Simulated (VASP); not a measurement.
Input of a VASP 6.6.1 run:

File INCAR:

```
  PREC = Accurate
  ENCUT = 500
  EDIFF = 1E-6
  ISMEAR = 0
  SIGMA = 0.15
  LREAL = False
  LASPH = True
  NELM = 120
  ALGO = Normal
  ISIF = 2
  LWAVE = False
  LCHARG = True
  GGA = PS
  LELF = True
  LVHAR = True
  NBANDS = 14
  GGA_COMPAT = False
```

KPOINTS

```
Automatic mesh
0
Gamma
  20 20 20
```

The input POSCAR:

```
TiB
1.0
    0.0000000000      2.0379700000      2.1325150000
    2.0379700000      0.0000000000      2.1325150000
    2.0379700000      2.0379700000      0.0000000000
Ti B
1 1
Direct
    0.7500000000      0.7500000000      0.7500000000
    0.0000000000      0.0000000000      0.0000000000
```

Potentials or basis: VASP PAW PBE potentials, release 64 (Ti_sv, B).

Launch:

```console
$ cat potpaw_PBE.64/Ti_sv/POTCAR potpaw_PBE.64/B/POTCAR > POTCAR
$ mpirun -np 1 vasp_std > vasp.out
```

Q: What does it give for the pressure?

A: 132.5 GPa.

Q: What does it give for the band gap on the k mesh?

A: Zero (an odd number of electrons rules out a gap without spin polarisation).

Stress tensor (GPa, compression positive):
```
129.10   0.00   0.00
  0.00 129.10   0.00
  0.00   0.00 139.36
```

Caveat: the cell differs from its parent crystal (strain -0.030 along x and y, +0.015 along z); the stress differs along the axes, from 129 to 139 GPa; the PAW data sets were made with another functional, which shifts forces and pressure a little; an odd number of electrons without spin polarisation forces a metal; a magnetic or distorted state may lie lower.

Run time: the PBEsol single point behind this (2 atoms in its input) took 86 s (wall time) on one MPI rank of Intel Xeon (Emerald Rapids). The host was shared with other jobs.
